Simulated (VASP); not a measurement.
BeCu2SnS4, 8 atoms in the cell. It takes space group I-4 (No. 82, tetragonal). Conventional cell: a = 5.410 Å, b = 5.410 Å, c = 10.640 Å, α = 90.00°, β = 90.00°, γ = 90.00°. Within 3.1 Å of Cu (site symmetry -4) lie 4 S at 2.34 Å. Cu (site symmetry -4) has 4 S at 2.36 Å within 3.1 Å. Within 2.9 Å of Be (site symmetry -4) lie 4 S at 2.17 Å. Sn (site symmetry -4) has 4 S at 2.48 Å within 3.3 Å. Within 2.9 Å of S (site symmetry 1) lie 1 Be at 2.17 Å and 2 Cu at 2.34 to 2.36 Å and 1 Sn at 2.48 Å. 

| Item | Value |
| --- | --- |
| Program | VASP 6.6.1 |
| Task | single point |
| Functional | r2SCAN |
| Potentials or basis | VASP PAW PBE potentials, release 64 (Cu, Be, Sn_d, S) |
| Cutoff | 520 eV |
| k mesh | 6 × 6 × 6 |
| Occupations | gaussian, width 0.01 eV |
| Spin | no spin polarisation |
| Dipole correction | no |
| Further INCAR settings | ALGO = Normal; EDIFF = 1e-07; NBANDS = 41 |

Potentials or basis: VASP PAW PBE potentials, release 64 (Cu, Be, Sn_d, S).

The run is started by

```bash
$ cat potpaw_PBE.64/Cu/POTCAR potpaw_PBE.64/Be/POTCAR potpaw_PBE.64/Sn_d/POTCAR potpaw_PBE.64/S/POTCAR > POTCAR
$ cp INCAR.step1 INCAR
$ mpirun -np 1 vasp_std > vasp.out
$ cp INCAR.step2 INCAR
$ mpirun -np 1 vasp_std > vasp.out
```

Hardware: 1 thread of Oxide Virtual Turin-like Processor, on a shared host.

**Question.** How long does it take, and how much memory?

**Answer.** Wall time 53 min on 1 thread of Oxide Virtual Turin-like Processor, on a shared host, peak memory 0.48 GiB. Counts: k points 36.
